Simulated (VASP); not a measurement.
Write the native input for VASP 6.6.1 that does the following.

```
Task                   : single point
Functional             : PBE
Potentials or basis    : VASP PAW PBE potentials, release 64 (Mg, Ti_sv, N)
Cutoff                 : 600 eV
k mesh                 : 3 × 3 × 3
Occupations            : gaussian, width 0.15 eV
Spin                   : collinear spin
Starting moments       : [0.0, 0.0, 0.0, 1.0, 0.0, 0.0, 0.0] μB
Dipole correction      : no
Further INCAR settings : ALGO = Normal; EDIFF = 1e-06; NBANDS = 30
```

The structure of Mg3TiN3 lies in POSCAR:

```
Mg3TiN3
1.0
    6.6856798752      0.0000000000      0.0000000000
   -3.3428399376      5.7899686135      0.0000000000
    0.0000000000      0.0000000000      3.7824773361
Mg Ti N
3 1 3
Direct
    0.5000000000      0.0000000000      0.0000000000
    0.0000000000      0.5000000000      0.0000000000
    0.5000000000      0.5000000000      0.0000000000
    0.0000000000      0.0000000000      0.0000000000
    0.3333333333      0.6666666667      0.0000000000
    0.6666666667      0.3333333333      0.0000000000
    0.0000000000      0.0000000000      0.5000000000
```

The cell was generated, and may not be a known phase.

The input as run:

INCAR

```
PREC = Accurate
ENCUT = 600
EDIFF = 1E-6
ISMEAR = 0
SIGMA = 0.15
LREAL = False
LASPH = True
NELM = 200
ALGO = Normal
ISIF = 2
LWAVE = False
LCHARG = False
ISPIN = 2
MAGMOM = 0 0 0 1 0 0 0
LORBIT = 11
LMAXMIX = 4
GGA = PE
NBANDS = 30
GGA_COMPAT = False
```

KPOINTS

```
Automatic mesh
0
Gamma
  3 3 3
```

Potentials or basis: VASP PAW PBE potentials, release 64 (Mg, Ti_sv, N).

Launch:

```bash
$ cat potpaw_PBE.64/Mg/POTCAR potpaw_PBE.64/Ti_sv/POTCAR potpaw_PBE.64/N/POTCAR > POTCAR
$ mpirun -np 1 vasp_std > vasp.out
```

Results of the run:

* Pressure: 0.0 GPa
* Net moment: 1.54 μB per cell
* Site moments: Mg +0.00; Ti +0.72; N +0.17, -0.04 (each value once) μB
* Valence electrons inside the program's atomic spheres: Mg 0.42; Ti 10.27; N 3.64

Caveat: the k points lie up to 0.55 Å⁻¹ apart.

It took 89 s on 1 thread of AMD EPYC 9R45 96-Core Processor (Zen 5), with other jobs on the host, peak memory 0.33 GiB.
